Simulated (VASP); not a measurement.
## Al2InAs3: relaxation of cell and atoms with PBE

The system is Al2InAs3.

```
Al In As
1.0
    -1.96295    1.96295    8.32807
     1.96295   -1.96295    8.32807
     1.96295    1.96295   -8.32807
Al In As
2 1 3
Direct
  0.83333 0.83333 0.00000
  0.16667 0.16667 0.00000
  0.50000 0.50000 0.00000
  0.41667 0.91667 0.50000
  0.08333 0.58333 0.50000
  0.75000 0.25000 0.50000
```

```
Program                : VASP 6.6.1
Task                   : relaxation of cell and atoms
Functional             : PBE
Potentials or basis    : VASP PAW PBE potentials, release 64 (Al, In_d, As)
Cutoff                 : 600 eV
k mesh                 : 6 × 6 × 6
Occupations            : gaussian, width 0.1 eV
Spin                   : no spin polarisation
Dipole correction      : no
Further INCAR settings : ALGO = Normal; EDIFF = 1e-06; IBRION = 2; EDIFFG = -0.04; NSW = 90; ISIF = 3
```

```
Relaxed volume                        : 25.38 Å³/atom
Relaxed cell                          : a = 9.299 Å, b = 9.299 Å, c = 9.299 Å, α = 154.19°, β = 154.19°, γ = 36.83°
Space group after relaxing (to 0.1 Å) : I-4m2 (No. 119)
Energy gained by relaxing             : 227.0 meV/atom
Ionic steps                           : 9
Pressure after relaxing               : 0.0 GPa
Largest force after relaxing          : 0.010 eV/Å
Band gap on the k mesh                : 0.84 eV
```

Forces on the atoms (eV/Å):
```
Al   0.000  0.000  0.010
Al   0.000  0.000 -0.010
In   0.000  0.000  0.000
As   0.000  0.000  0.002
As   0.000  0.000 -0.002
As   0.000  0.000  0.000
```

The path:
```
step  energy change (eV)  largest force (eV/Å)  pressure (GPa)  volume (Å³)
   1              0.0000                2.3298           16.47       128.36
   2             -0.8833                0.4630           -5.79       173.69
   3             -1.2764                0.6228           -0.56       154.45
   4             -1.2763                0.6445           -0.36       153.89
   5             -1.3193                0.4130           -0.08       152.90
   6             -1.3548                0.2218            0.62       150.82
   7             -1.3606                0.0543           -0.34       153.20
   8             -1.3613                0.0599           -0.11       152.61
   9             -1.3618                0.0104            0.03       152.25
```

Final structure:
```cif
data_structure
_symmetry_space_group_name_H-M 'P 1'
_symmetry_Int_Tables_number 1
_cell_length_a 9.2991
_cell_length_b 9.2991
_cell_length_c 9.2991
_cell_angle_alpha 154.187
_cell_angle_beta 154.187
_cell_angle_gamma 36.827
_cell_volume 152.25
loop_
_atom_site_label
_atom_site_type_symbol
_atom_site_fract_x
_atom_site_fract_y
_atom_site_fract_z
_atom_site_occupancy
Al1 Al 0.82926 0.82926 0.00000 1
Al2 Al 0.17074 0.17074 0.00000 1
In1 In 0.50000 0.50000 0.00000 1
As1 As 0.40725 0.90726 0.50000 1
As2 As 0.09274 0.59275 0.50000 1
As3 As 0.75000 0.25000 0.50000 1
```

Levels at points of the mesh, in eV from the valence-band top:
| k point | band 14 | band 15 | band 16 | band 17 | band 18 | band 19 | band 20 | band 21 |
| --- | --- | --- | --- | --- | --- | --- | --- | --- |
| (0.00, 0.00, 0.00) | -1.64 | -0.18 | 0.00 | 0.00 | 0.84 | 1.67 | 2.08 | 2.66 |
| (0.50, 0.00, 0.00) | -1.22 | -1.19 | -0.89 | -0.47 | 1.47 | 2.60 | 2.81 | 4.20 |
| (0.50, 0.50, 0.00) | -2.63 | -2.61 | -2.15 | -2.14 | 1.49 | 2.01 | 3.06 | 3.16 |
| (0.50, 0.50, 0.50) | -1.03 | -1.03 | -0.55 | -0.55 | 1.46 | 2.07 | 2.78 | 3.02 |

Run time: 26 min on 1 thread of AMD EPYC 9R45 96-Core Processor (Zen 5) (shared host), peak memory 0.8 GiB.

Caveat: the volume moved by over 15 % at a fixed basis, so the end points are rough; spin-orbit coupling is left out, which moves the levels of the heavy elements.
